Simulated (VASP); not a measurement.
Wanted: the native input for a VASP 6.6.1 run.

| Item | Value |
| --- | --- |
| Task | single point |
| Functional | r2SCAN |
| Potentials or basis | VASP PAW PBE potentials, release 64 (Li_sv, Sc_sv, Si, O) |
| Cutoff | 720 eV |
| k mesh | 1 × 2 × 2 |
| Occupations | fermi-dirac, width 0.05 eV |
| Spin | no spin polarisation |
| Dipole correction | no |
| Further INCAR settings | ALGO = Normal; EDIFF = 1e-06; NBANDS = 102 |

System: Li3Sc4Si4O16 (a cell with a defect).

```
CELL_PARAMETERS angstrom
10.32215 0.08785 0.06008
0.05029 5.76892 -0.04925
0.02775 -0.03974 4.82432
ATOMIC_POSITIONS crystal
Li 0.06356 0.10031 0.02432
Li 0.02647 0.53067 0.05036
Li 0.51179 0.49270 0.49127
Sc 0.29410 0.73615 0.98748
Sc 0.76045 0.27255 0.98653
Sc 0.24371 0.27405 0.51233
Sc 0.77868 0.76791 0.48818
Si 0.11576 0.75926 0.52578
Si 0.91753 0.27244 0.43987
Si 0.42221 0.25925 0.04009
Si 0.59767 0.76172 0.94594
O 0.10786 0.76000 0.21200
O 0.92711 0.22328 0.77317
O 0.40236 0.25091 0.71311
O 0.59198 0.75120 0.27213
O 0.46078 0.79353 0.77657
O 0.57455 0.25207 0.14960
O 0.05493 0.31693 0.31947
O 0.96142 0.72843 0.67015
O 0.17695 0.96476 0.72951
O 0.83641 0.49995 0.28866
O 0.32824 0.07890 0.18414
O 0.66586 0.53387 0.75924
O 0.83779 0.07943 0.30810
O 0.20640 0.55336 0.68000
O 0.70122 0.93908 0.81535
O 0.35386 0.49863 0.22181
```

The input as run:

POSCAR

```
Li3Sc4Si4O16
1.0
   10.3221453105      0.0878532314      0.0600804169
    0.0502936566      5.7689157651     -0.0492538787
    0.0277523355     -0.0397421689      4.8243162361
Li Sc Si O
3 4 4 16
Direct
    0.0635604417      0.1003104428      0.0243188744
    0.0264686465      0.5306674841      0.0503588846
    0.5117915175      0.4927028792      0.4912652414
    0.2940981697      0.7361461036     -0.0125222906
    0.7604537496      0.2725466293      0.9865306019
    0.2437089089      0.2740464011      0.5123328560
    0.7786783403      0.7679072013      0.4881809097
    0.1157629683      0.7592632253      0.5257826078
    0.9175312164      0.2724382783      0.4398743532
    0.4222134638      0.2592515597      0.0400890768
    0.5976701758      0.7617179022      0.9459390854
    0.1078645518      0.7599953345      0.2119994048
    0.9271050769      0.2232790637      0.7731658369
    0.4023572632      0.2509123632      0.7131134127
    0.5919764775      0.7511997231      0.2721283685
    0.4607801032      0.7935254363      0.7765660793
    0.5745482828      0.2520697802      0.1495955652
    0.0549298826      0.3169348661      0.3194670469
    0.9614247729      0.7284330559      0.6701499641
    0.1769528322      0.9647647251      0.7295100140
    0.8364099067      0.4999536587      0.2886570309
    0.3282380939      0.0789024309      0.1841433119
    0.6658576056      0.5338743074      0.7592351327
    0.8377865487      0.0794330121      0.3081012409
    0.2064006752      0.5533608045      0.6800040393
    0.7012245831      0.9390844478      0.8153536157
    0.3538572989      0.4986253859      0.2218136805
```

INCAR.step1

```
PREC = Accurate
ENCUT = 720
ISMEAR = -1
SIGMA = 0.05
LREAL = False
LASPH = True
NELM = 120
NBANDS = 102
GGA = PE
ALGO = Normal
EDIFF = 1E-5
LWAVE = True
LCHARG = False
GGA_COMPAT = False
```

INCAR.step2

```
PREC = Accurate
ENCUT = 720
EDIFF = 1E-6
ISMEAR = -1
SIGMA = 0.05
LREAL = False
LASPH = True
NELM = 120
ALGO = Normal
ISIF = 2
LWAVE = False
LCHARG = False
METAGGA = R2SCAN
LMIXTAU = True
NBANDS = 102
ISTART = 1
GGA_COMPAT = False
```

KPOINTS

```
regular mesh
0
Gamma
  1 2 2
```

Potentials or basis: VASP PAW PBE potentials, release 64 (Li_sv, Sc_sv, Si, O).

The run is started by

```console
$ cat potpaw_PBE.64/Li_sv/POTCAR potpaw_PBE.64/Sc_sv/POTCAR potpaw_PBE.64/Si/POTCAR potpaw_PBE.64/O/POTCAR > POTCAR
$ cp INCAR.step1 INCAR
$ mpirun -np 1 vasp_std > vasp.out
$ cp INCAR.step2 INCAR
$ mpirun -np 1 vasp_std > vasp.out
```

It gave:

```json
{
 "Pressure": "10.5 GPa",
 "Largest force": "7.149 eV/Å",
 "Band gap on the k mesh": "zero (an odd number of electrons rules out a gap without spin polarisation)"
}
```

Caveat: the k points lie up to 0.65 Å⁻¹ apart, too coarse for converged energies and pressures of a metal; the atoms stand as in a frame of molecular dynamics; the PAW data sets were made with another functional, which shifts forces and pressure a little; an odd number of electrons without spin polarisation forces a metal; a magnetic or distorted state may lie lower.

Run time: 45 min on 1 thread of Intel Xeon 8259CL, with other jobs on the host, peak memory 0.59 GiB.
